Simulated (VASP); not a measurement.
# GaAs (F-43m) in VASP: further runs, part 3 of 3

VASP 6.6.1. Earlier steps stand in the parts before.

## Step 4: Relaxation of cell and atoms, LDA, target pressure -3 GPa, at which the enthalpy is minimised

This run uses another cell than the first one, of 23.00 Å³/atom.

The input, INCAR:

```
SYSTEM = GaAs
PREC = Accurate
ENCUT = 500
EDIFF = 1E-7
ISMEAR = 0
SIGMA = 0.01
LREAL = .False.
LASPH = .True.
NELM = 120
ALGO = Normal
ISIF = 3
LWAVE = .False.
LCHARG = .False.
GGA = CA
IBRION = 2
NSW = 80
EDIFFG = -0.001
PSTRESS = -30.0
GGA_COMPAT = .False.
NELMIN = 4
```

The input, KPOINTS:

```
regular mesh
0
Gamma
  12 12 12
  0 0 0
```

The input, POSCAR:

```
GaAs
1.0
    0.0000000000      2.8437399875      2.8437399875
    2.8437399875      0.0000000000      2.8437399875
    2.8437399875      2.8437399875      0.0000000000
Ga As
1 1
Direct
    0.0000000000      0.0000000000      0.0000000000
    0.7500000000      0.7500000000      0.7500000000
```

Potentials or basis: VASP PAW LDA potentials, release 64 (Ga_d, As).

The run is started by

```
> cat potpaw_LDA.64/Ga_d/POTCAR potpaw_LDA.64/As/POTCAR > POTCAR
> mpirun -np 1 vasp_std > vasp.out
```

OUTCAR:

```text
SYSTEM = GaAs
   PREC = Accurate
   ENCUT = 500
   EDIFF = 1E-7
   ISMEAR = 0
   LREAL = .False.
   LASPH = .True.
   NELM = 120
   ISIF = 3
   GGA = CA
   IBRION = 2
   NSW = 80
   EDIFFG = -0.001
   PSTRESS = -30.0
   NELMIN = 4

 ion  position               nearest neighbor table
   1  0.000  0.000  0.000-   2 2.46   2 2.46   2 2.46   2 2.46
   2  0.750  0.750  0.750-   1 2.46   1 2.46   1 2.46   1 2.46

  LATTYP: Found a face centered cubic cell.
 ALAT       =     5.6874799750

  Lattice vectors:

 A1 = (   0.0000000000,   2.8437399875,   2.8437399875)
 A2 = (   2.8437399875,   0.0000000000,   2.8437399875)
 A3 = (   2.8437399875,   2.8437399875,   0.0000000000)

Analysis of symmetry for initial positions (statically):
=====================================================================
 Subroutine PRICEL returns:
 Original cell was already a primitive cell.

 Routine SETGRP: Setting up the symmetry group for a
 face centered cubic supercell.

 Subroutine GETGRP returns: Found 24 space group operations
 (whereof 24 operations were pure point group operations)
 out of a pool of 48 trial point group operations.

The static configuration has the point symmetry T_d .

Analysis of symmetry for dynamics (positions and initial velocities):
=====================================================================
 Subroutine PRICEL returns:
 Original cell was already a primitive cell.

 Routine SETGRP: Setting up the symmetry group for a
 face centered cubic supercell.

 Subroutine GETGRP returns: Found 24 space group operations
 (whereof 24 operations were pure point group operations)
 out of a pool of 48 trial point group operations.

The dynamic configuration has the point symmetry T_d .

 Subroutine INISYM returns: Found 24 space group operations
 (whereof 24 operations are pure point group operations),
 and found     1 'primitive' translations

----------------------------------------------------------------------------------------

                                     Primitive cell

  volume of cell :      45.9938

  direct lattice vectors                    reciprocal lattice vectors
     0.000000000  2.843739987  2.843739987    -0.175824795  0.175824795  0.175824795
     2.843739987  0.000000000  2.843739987     0.175824795 -0.175824795  0.175824795
     2.843739987  2.843739987  0.000000000     0.175824795  0.175824795 -0.175824795

  length of vectors
     4.021655658  4.021655658  4.021655658     0.304537478  0.304537478  0.304537478

  position of ions in fractional coordinates (direct lattice)
     0.000000000  0.000000000  0.000000000
     0.750000000  0.750000000  0.750000000

  ion indices of the primitive-cell ions
   primitive index   ion index
                 1           1
                 2           2

----------------------------------------------------------------------------------------

 KPOINTS: regular mesh

Automatic generation of k-mesh.
 Grid dimensions read from file:
 generate k-points for:   12   12   12

 Generating k-lattice:

  Cartesian coordinates                     Fractional coordinates (reciprocal lattice)
[... 44 lines left out ...]
   total plane-waves  NPLWV =  27000
   dimension x,y,z NGX =    30 NGY =   30 NGZ =   30
   dimension x,y,z NGXF=    60 NGYF=   60 NGZF=   60
   ions per type =               1   1
   NGX,Y,Z   is equivalent  to a cutoff of  12.40, 12.40, 12.40 a.u.
   NGXF,Y,Z  is equivalent  to a cutoff of  24.80, 24.80, 24.80 a.u.
 SYSTEM =  GaAs
   PREC   = accura    normal or accurate (medium, high low for compatibility)
   ISTART =      0    job   : 0-new  1-cont  2-samecut
   ICHARG =      2    charge: 1-file 2-atom 10-const
   ISPIN  =      1    spin polarized calculation?
   LNONCOLLINEAR =      F non collinear calculations
   LSORBIT =      F    spin-orbit coupling
   LASPH  =      T    aspherical Exc in radial PAW
   ENCUT  =  500.0 eV  36.75 Ry    6.06 a.u.   7.33  7.33  7.33*2*pi/ulx,y,z
   NELM   =    120;   NELMIN=  4; NELMDL= -5     # of ELM steps
   EDIFF  = 0.1E-06   stopping-criterion for ELM
   LREAL  =      F    real-space projection
   EDIFFG = -.1E-02   stopping-criterion for IOM
   NSW    =     80    number of steps for IOM
   IBRION =      2    ionic relax: 0-MD 1-quasi-New 2-CG
   NFREE  =      1    steps in history (QN), initial steepest desc. (CG)
   ISIF   =      3    stress and relaxation
   ISYM   =      2    0-nonsym 1-usesym 2-fastsym
   POTIM  = 0.5000    time-step for ionic-motion
   TEBEG  =    0.0;   TEEND  =   0.0 temperature during run
   PSTRESS=  -30.0 pullay stress
   NELECT =      18.0000    total number of electrons
   NUPDOWN=      -1.0000    fix difference up-down
   EMIN   =  10.00;   EMAX   =-10.00  energy-range for DOS
   EFERMI =   0.00;   METHOD = LEGACY
   ISMEAR =     0;   SIGMA  =   0.01  broadening in eV -4-tet -1-fermi 0-gaus
   EFERMI_NEDOS =   21; number of points for ismear=-14 and -15
   IALGO  =     38    algorithm
   IMIX   =      4    mixing-type and parameters
     AMIX     =   0.40;   BMIX     =  1.00
     AMIX_MAG =   1.60;   BMIX_MAG =  1.00
  volume/ion in A,a.u.               =      23.00       155.19
  Fermi-wavevector in a.u.,A,eV,Ry     =   1.197473  2.262896 19.509964  1.433942
  Thomas-Fermi vector in A             =   2.333387
   LORBIT       =      0    0 simple, 1 ext, 2 COOP (PROOUT), +10 PAW based schemes
   GGA     = CA    functional components
   LHFCALC =     F    Hartree Fock is set to
   AEXX    =    0.0000 exact exchange contribution
   IVDW    =     0    specifies the selected vdW correction
   LEPSILON=     F    determine dielectric tensor
   LRPA    =     F    only Hartree local field effects (RPA)
 conjugate gradient relaxation of ions
 non-spin polarized calculation
 Gauss-broadening in eV      SIGMA  =   0.01
  energy-cutoff  :      500.00
  volume of cell :       45.99
 maximum number of plane-waves:      1211
 NGX is ok and might be reduce to    30

--------------------------------------- Ionic step        1  -------------------------------------------

 number of electron      17.9999985 magnetization

 Free energy of the ion-electron system (eV)
  ---------------------------------------------------
  ext. energy  EPLUGINS =         0.00000000
  ---------------------------------------------------
  free energy    TOTEN  =        -9.62603659 eV

  energy without entropy =       -9.62603659  energy(sigma->0) =       -9.62603659

------------------------ aborting loop because EDIFF is reached ----------------------------------------

  FORCE on cell =-STRESS in cart. coord.  units (eV):
  Direction    XX          YY          ZZ          XY          YZ          ZX
  --------------------------------------------------------------------------------------
  -------------------------------------------------------------------------------------
  Total       -0.7851211     -0.7851211     -0.7851211      0.0000000      0.0000000     -0.0000000
  in kB      -27.3493873    -27.3493873    -27.3493873      0.0000000      0.0000000     -0.0000000
  external PRESSURE =       2.6506127 kB  Pullay stress =     -30.0000000 kB
[... 253 lines left out ...]
--------------------------------------- Ionic step        8  -------------------------------------------

 number of electron      17.9999984 magnetization

 Free energy of the ion-electron system (eV)
  ---------------------------------------------------
  ext. energy  EPLUGINS =         0.00000000
  ---------------------------------------------------
  free energy    TOTEN  =        -9.62252159 eV

  energy without entropy =       -9.62252159  energy(sigma->0) =       -9.62252159

 E-fermi :   3.6795     XC(G=0):  -9.8154

 val. band max:        3.5910912474   @ k =   0.0000   0.0000   0.0000
 cond. band min:       3.7592470552   @ k =   0.0000   0.0000   0.0000
 fundamental gap:      0.1681558078
 Fermi energy:         3.6794648768

 k-point     1 :       0.0000    0.0000    0.0000
  band No.  band energies     occupation
      1     -11.2965      2.00000
      2     -11.2965      2.00000
      3     -11.2965      2.00000
      4     -11.2236      2.00000
      5     -11.2236      2.00000
      6      -9.0169      2.00000
      7       3.5911      2.00000
      8       3.5911      2.00000
      9       3.5911      2.00000
     10       3.7592      0.00000
     11       7.2590      0.00000
     12       7.2590      0.00000
     13       7.2590      0.00000
[... 354 lines left out ...]
  band No.  band energies     occupation
      1     -11.3707      2.00000
      2     -11.2753      2.00000
      3     -11.2722      2.00000
      4     -11.2243      2.00000
      5     -11.2210      2.00000
      6      -7.1389      2.00000
      7      -2.8408      2.00000
      8       0.8029      2.00000
      9       2.1526      2.00000
     10       5.7854      0.00000
     11       8.0357      0.00000
     12       9.0490      0.00000
     13      11.3156      0.00000

 [... further k-points ...]
[... 5 lines left out ...]
  --------------------------------------------------------------------------------------
  -------------------------------------------------------------------------------------
  Total       -0.8660941     -0.8660941     -0.8660941     -0.0000000      0.0000000      0.0000000
  in kB      -30.0417699    -30.0417699    -30.0417699     -0.0000000      0.0000000      0.0000000
  external PRESSURE =      -0.0417699 kB  Pullay stress =     -30.0000000 kB
[... 21 lines left out ...]
  energy  without entropy=       -9.6225215911  energy(sigma->0) =       -9.62252159

  enthalpy is  TOTEN    =       -10.4874114731 eV   P V=       -0.8648898820

 reached required accuracy - stopping structural energy minimisation
```

CONTCAR:

```text
GaAs
   1.00000000000000
     0.0000000000000000    2.8477818395257986    2.8477818395257986
     2.8477818395257986   -0.0000000000000000    2.8477818395257986
     2.8477818395257986    2.8477818395257986   -0.0000000000000000
  Ga              As
     1     1
Direct
     1.0000000000000000    0.0000000000000000    0.0000000000000000
     0.7500000000000000    0.7500000000000000    0.7500000000000000

  0.00000000E+00  0.00000000E+00  0.00000000E+00
  0.00000000E+00  0.00000000E+00  0.00000000E+00
```

It took 2.2 min on 1 thread of Intel Xeon 8481C, shared host; peak memory 0.19 GiB.

What came out:

| Property | Result |
| --- | --- |
| Free energy | -9.6225 eV |
| Relaxed volume | 23.10 Å³/atom |
| Relaxed cell | a = 4.027 Å, b = 4.027 Å, c = 4.027 Å, α = 60.00°, β = 60.00°, γ = 60.00° |
| Space group after relaxing (to 0.1 Å) | F-43m (No. 216) |
| Energy change on relaxing (the run minimises the enthalpy) | +1.8 meV/atom |
| Ionic steps | 8 |
| Pressure after relaxing | -3.0 GPa |
| Band gap on the k mesh | 0.17 eV |

The path:
```
step  energy change (eV)  largest force (eV/Å)  pressure (GPa)  volume (Å³)
   1              0.0000                0.0000           -2.73        45.99
   2              0.0046                0.0000           -3.07        46.25
   3              0.0036                0.0000           -2.99        46.19
   4              0.0037                0.0000           -3.03        46.20
   5              0.0032                0.0000           -2.97        46.17
   6              0.0035                0.0000           -3.01        46.19
   7              0.0035                0.0000           -2.98        46.19
   8              0.0035                0.0000           -3.00        46.19
```

Final structure:
```cif
data_structure
_symmetry_space_group_name_H-M 'P 1'
_symmetry_Int_Tables_number 1
_cell_length_a 4.0274
_cell_length_b 4.0274
_cell_length_c 4.0274
_cell_angle_alpha 60.000
_cell_angle_beta 60.000
_cell_angle_gamma 60.000
_cell_volume 46.19
loop_
_atom_site_label
_atom_site_type_symbol
_atom_site_fract_x
_atom_site_fract_y
_atom_site_fract_z
_atom_site_occupancy
Ga1 Ga 0.00000 0.00000 0.00000 1
As1 As 0.75000 0.75000 0.75000 1
```

Levels at points of the mesh, in eV from the valence-band top:
```tsv
k point	band 7	band 8	band 9	band 10	band 11	band 12
(0.00, 0.00, 0.00)	0.00	0.00	0.00	0.17	3.67	3.67
(0.50, 0.00, 0.00)	-6.57	-1.11	-1.11	0.80	4.57	4.57
(0.50, 0.50, 0.00)	-6.77	-2.61	-2.61	1.38	1.56	9.87
```

Caveat: the cell is relaxed towards a set pressure, so the run minimises the enthalpy, not the energy; semilocal functionals underestimate gaps, and a narrow one can read as zero.

## Step 5: Single point, LDA

This run uses another cell than the first one, of 15.91 Å³/atom.

The input, INCAR:

```
PREC     = Accurate       # precision mode
ENCUT    = 500            # plane-wave cutoff, eV
EDIFF    = 1E-6           # SCF threshold, eV
ISMEAR   = 0              # smearing method
SIGMA    = 0.01           # smearing width, eV
LREAL    = False          # projectors in reciprocal space
LASPH    = True           # aspherical terms in the spheres
NELM     = 120            # most SCF steps
ALGO     = Normal         # electronic algorithm
ISIF     = 2              # what is computed and relaxed
LWAVE    = False          # write WAVECAR
LCHARG   = False          # write CHGCAR
GGA      = CA             # functional
NBANDS   = 16             # bands
GGA_COMPAT= False
```

The input, KPOINTS:

```
Automatic mesh
0
Gamma
  12 12 12
```

The input, POSCAR:

```
GaAs
1.0
    0.0000000000      2.5149591815      2.5149591815
    2.5149591815      0.0000000000      2.5149591815
    2.5149591815      2.5149591815      0.0000000000
Ga As
1 1
Direct
    0.0000000000      0.0000000000      0.0000000000
    0.7500000000      0.7500000000      0.7500000000
```

The run is started by

```
> cat potpaw_LDA.64/Ga_d/POTCAR potpaw_LDA.64/As/POTCAR > POTCAR
> mpirun -np 1 vasp_std > vasp.out
```

Wall time 24 s (1 thread of Intel Xeon (Emerald Rapids), shared host); peak memory 0.16 GiB.

Results (log left out):

- Free energy: -8.1774 eV
- Pressure: 51.2 GPa
- Band gap on the k mesh: 0.48 eV (least direct gap 3.19 eV)

Levels at points of the mesh, in eV from the valence-band top:
| k point | band 6 | band 7 | band 8 | band 9 | band 10 | band 11 | band 12 | band 13 |
| --- | --- | --- | --- | --- | --- | --- | --- | --- |
| (0.00, 0.00, 0.00) | -15.89 | 0.00 | 0.00 | 0.00 | 3.19 | 3.60 | 3.60 | 3.60 |
| (0.50, 0.00, 0.00) | -12.78 | -9.18 | -1.82 | -1.82 | 1.97 | 4.50 | 4.50 | 7.55 |
| (0.50, 0.50, 0.00) | -11.57 | -8.91 | -4.23 | -4.23 | 0.48 | 1.06 | 13.04 | 13.04 |

Caveat: the cell stands under pressure; semilocal functionals underestimate gaps, and a narrow one can read as zero. A k mesh can miss the band edges.

## Step 6: Overview

```tsv
task	cell	cutoff (eV)	gap on the mesh (eV)	pressure (GPa)
single point	a = 3.695 Å, angles 60.0°, 2 atoms	520	0.81	25.8
relaxation of cell and atoms	relaxed to 25 GPa from a = 3.962 Å, angles 60.0°, 2 atoms	600	0.83	25.0
relaxation of cell and atoms	relaxed to -3 GPa from a = 4.022 Å, angles 60.0°, 2 atoms	500	0.17	-3.0
single point	a = 3.557 Å, angles 60.0°, 2 atoms	500	0.48	51.2
```

Alike in all rows: level LDA; potentials or basis VASP PAW LDA potentials, release 64 (Ga_d, As); no spin polarisation; k mesh 12 × 12 × 12; smearing gaussian 0.01 eV.

Caveats: the cell stands under pressure (at least some runs); the cell is relaxed towards a set pressure, so the run minimises the enthalpy, not the energy (at least some runs); semilocal functionals underestimate gaps, and a narrow one can read as zero (at least some runs); the volume moved by over 15 % at a fixed basis, so the end points are rough (at least some runs).

Absolute energies hang on the potentials; compare differences alone.
